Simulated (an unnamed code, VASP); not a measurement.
K3TeH in VASP and in the unnamed code

Contents of INCAR:

```
SYSTEM = K3TeH
  PREC = Accurate
  ENCUT = 520
  EDIFF = 1E-7
  ISMEAR = 0
  SIGMA = 0.1
  LREAL = .False.
  LASPH = .True.
  NELM = 60
  ALGO = Normal
  ISIF = 2
  LWAVE = .False.
  LCHARG = .False.
  GGA = PE
  NBANDS = 25
```

Contents of KPOINTS:

```
Automatic mesh
0
Gamma
  4 4 4
  0 0 0
```

The input POSCAR:

```
K3TeH
1.0
    5.3345815000      0.0000000000      0.0000000000
    0.0000000000      5.3345815000      0.0000000000
    0.0000000000      0.0000000000      6.4285418700
K Te H
3 1 1
Direct
    0.0000000000      0.5000000000      0.5000000000
    0.5000000000      0.0000000000      0.5000000000
    0.0000000000      0.0000000000      0.0000000000
    0.5000000000      0.5000000000      0.5000000000
    0.0000000000      0.0000000000      0.5000000000
```

Input for the unnamed code:

```yaml
crystal:
  lattice:
    - [5.3345815, 0.0, 0.0]
    - [0.0, 5.3345815, 0.0]
    - [0.0, 0.0, 6.42854187]
  atoms:
    - { symbol: K, position: [0.0, 0.5, 0.5] }
    - { symbol: K, position: [0.5, 0.0, 0.5] }
    - { symbol: K, position: [0.0, 0.0, 0.0] }
    - { symbol: Te, position: [0.5, 0.5, 0.5] }
    - { symbol: H, position: [0.0, 0.0, 0.5] }
basis:
  ecutwfc: 420
kpoints:
  mp_grid: { grid: [4, 4, 4] }
hamiltonian:
  xc: pbe
scf:
  occupations: { method: gaussian, width: 0.1 }
  lower_state_search: "off"
output:
  forces: true
  stress: true
  eigenvalues: true
```

Alike in both runs: task single point; functional PBE; k mesh 4 × 4 × 4; occupations gaussian, width 0.1 eV; no spin polarisation.

|  | VASP | unnamed code |
| --- | --- | --- |
| version | VASP 6.6.1 | unnamed code |
| potentials or method | VASP PAW PBE potentials, release 64 (K_sv, Te, H) | scalar-relativistic, plane waves, PAW |
| plane-wave cutoff (eV) | 520 | 420 |
| valence electrons in the cell | 34 | 44 |

The unnamed code gave:

* gap on the k mesh at the Fermi level (eV): none
* pressure (GPa): 11.4
* traceless stress, the component that is largest in VASP (GPa): -13.11

Question: Estimate VASP's values.

Answer: gap on the k mesh at the Fermi level (eV): none; pressure (GPa): 11.5; traceless stress, the component that is largest in VASP (GPa): -13.20.

A gap of «none» marks a metal or a gap that the smearing closes. VASP's potentials hold 34 valence electrons a cell and the unnamed code's 44, so a difference there can come from the potentials and not from the codes.

Neither program's run includes spin-orbit coupling.

Cost of the runs:

|  | VASP | unnamed code |
| --- | --- | --- |
| wall time | not given | 6.8 s |
| run on | 1 core | 1 thread |
| processor | virtual AMD Turin | Arm Neoverse V1 |
| launch command | `mpirun -np 1 vasp_std > vasp.out` | `dft run input.yaml --threads 1 --pin off --max-ram 2560MiB --backend cpu --events-out ev --progress --plain --runs-dir out` |

Each run was timed once on a shared host, so it is rough. A run may also have computed things that aren't shown. The unnamed code was a development build.
